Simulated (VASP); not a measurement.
Here is a VASP 6.6.1 calculation.

File INCAR:

```
ALGO     = Normal         # electronic algorithm
EDIFF    = 1E-6           # SCF threshold, eV
ENCUT    = 500            # plane-wave cutoff, eV
GGA      = PE             # functional
GGA_COMPAT= False        
ISIF     = 2              # what is computed and relaxed
ISMEAR   = -1             # smearing method
LASPH    = True           # aspherical terms in the spheres
LCHARG   = False          # write CHGCAR
LREAL    = False          # projectors in reciprocal space
LWAVE    = False          # write WAVECAR
NBANDS   = 21             # bands
NELM     = 120            # most SCF steps
PREC     = Accurate       # precision mode
SIGMA    = 0.02           # smearing width, eV
```

The input KPOINTS:

```
k-points
0
Gamma
  6 6 6
```

Contents of POSCAR:

```
InSb
1.0
   -0.0699120305      3.2751912474      3.2751912474
    3.2751912474     -0.0699120305      3.2751912474
    3.2751912474      3.2751912474     -0.0699120305
In Sb
1 1
Direct
   -0.0017440912     -0.0017440912     -0.0017440912
    0.2517440912      0.2517440912      0.2517440912
```

Potentials or basis: VASP PAW PBE potentials, release 64 (In_d, Sb_d_GW).

Command:

```console
$ cat potpaw_PBE.64/In_d/POTCAR potpaw_PBE.64/Sb_d_GW/POTCAR > POTCAR
$ mpirun -np 1 vasp_std > vasp.out
```

Q: Predict the largest force.

A: 0.017 eV/Å.

Q: Predict the band gap on the k mesh.

A: 0.19 eV.

Forces in eV/Å, atoms in the order of the input:
```
In  -0.010 -0.010 -0.010
Sb   0.010  0.010  0.010
```

Caveat: the cell differs from its parent crystal (epitaxial 111 strain +2.0%); semilocal functionals underestimate gaps, and a narrow one can read as zero; spin-orbit coupling is left out, which moves the levels of the heavy elements. A k mesh can miss the band edges.

Timing: the PBE single point behind this (2 atoms in its input) needed 58 s of wall time on one MPI rank of AMD EPYC 7R43 (Zen 3). The host was shared with other jobs, which can slow a run.
